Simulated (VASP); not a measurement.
Wanted: the native input for a VASP 6.6.1 run.

- Task: single point
- Functional: r2SCAN
- Potentials or basis: VASP PAW PBE potentials, release 64 (C)
- Cutoff: 660 eV
- k mesh: 6 × 6 × 6
- Occupations: gaussian, width 0.1 eV
- Spin: no spin polarisation
- Dipole correction: no
- Further INCAR settings: ALGO = Normal; EDIFF = 1e-06; NBANDS = 26

The system is C.

```xyz
8
Lattice="-2.4217 2.4217 2.4217 2.4217 -2.4217 2.4217 2.4217 2.4217 -2.4217" Properties=species:S:1:pos:R:3 pbc="T T T"
C    -0.7878    0.7878    0.7878
C     1.6339    1.6339    1.6339
C     0.7878   -0.7878    0.7878
C     0.7878    0.7878   -0.7878
C     1.6339   -1.6339    1.6339
C     0.7878    0.7878    0.7878
C    -1.6339    1.6339    1.6339
C     1.6339    1.6339   -1.6339
```

One way to write it, as run:

POSCAR

```
C
1.0
   -2.4217198476      2.4217198476      2.4217198476
    2.4217198476     -2.4217198476      2.4217198476
    2.4217198476      2.4217198476     -2.4217198476
C
8
Direct
    0.3253069600      0.0000000000      0.0000000000
    0.6746930400      0.6746930400      0.6746930400
    0.0000000000      0.3253069600      0.0000000000
    0.0000000000      0.0000000000      0.3253069600
    0.0000000000      0.6746930400      0.0000000000
    0.3253069600      0.3253069600      0.3253069600
    0.6746930400      0.0000000000      0.0000000000
    0.0000000000      0.0000000000      0.6746930400
```

INCAR.step1

```
PREC     = Accurate       # precision mode
ENCUT    = 660            # plane-wave cutoff, eV
ISMEAR   = 0              # smearing method
SIGMA    = 0.1            # smearing width, eV
LREAL    = F              # projectors in reciprocal space
LASPH    = T              # aspherical terms in the spheres
NELM     = 120            # most SCF steps
NBANDS   = 26             # bands
GGA      = PE             # functional
ALGO     = Normal         # electronic algorithm
EDIFF    = 1E-5           # SCF threshold, eV
LWAVE    = T              # write WAVECAR
LCHARG   = F              # write CHGCAR
GGA_COMPAT= F
```

INCAR.step2

```
PREC     = Accurate       # precision mode
ENCUT    = 660            # plane-wave cutoff, eV
EDIFF    = 1E-6           # SCF threshold, eV
ISMEAR   = 0              # smearing method
SIGMA    = 0.1            # smearing width, eV
LREAL    = F              # projectors in reciprocal space
LASPH    = T              # aspherical terms in the spheres
NELM     = 120            # most SCF steps
ALGO     = Normal         # electronic algorithm
ISIF     = 2              # what is computed and relaxed
LWAVE    = F              # write WAVECAR
LCHARG   = T              # write CHGCAR
METAGGA  = R2SCAN         # meta-GGA
LMIXTAU  = T            
LELF     = T              # ELF
LVHAR    = T            
NBANDS   = 26             # bands
ISTART   = 1            
GGA_COMPAT= F
```

KPOINTS

```
Automatic mesh
0
Gamma
  6 6 6
```

Potentials or basis: VASP PAW PBE potentials, release 64 (C).

Run with:

```console
$ cat potpaw_PBE.64/C/POTCAR > POTCAR
$ cp INCAR.step1 INCAR
$ mpirun -np 1 vasp_std > vasp.out
$ cp INCAR.step2 INCAR
$ mpirun -np 1 vasp_std > vasp.out
```

Results of the run:

The pressure is 3.4 GPa. The largest force is 0.150 eV/Å and the band gap on the k mesh is 3.09 eV (least direct gap 4.11 eV).

Caveat: the cell stands under pressure; the PAW data sets were made with another functional, which shifts forces and pressure a little.

It took 2.2 min on 1 thread of Intel Xeon 8481C (shared host), peak memory 0.21 GiB.
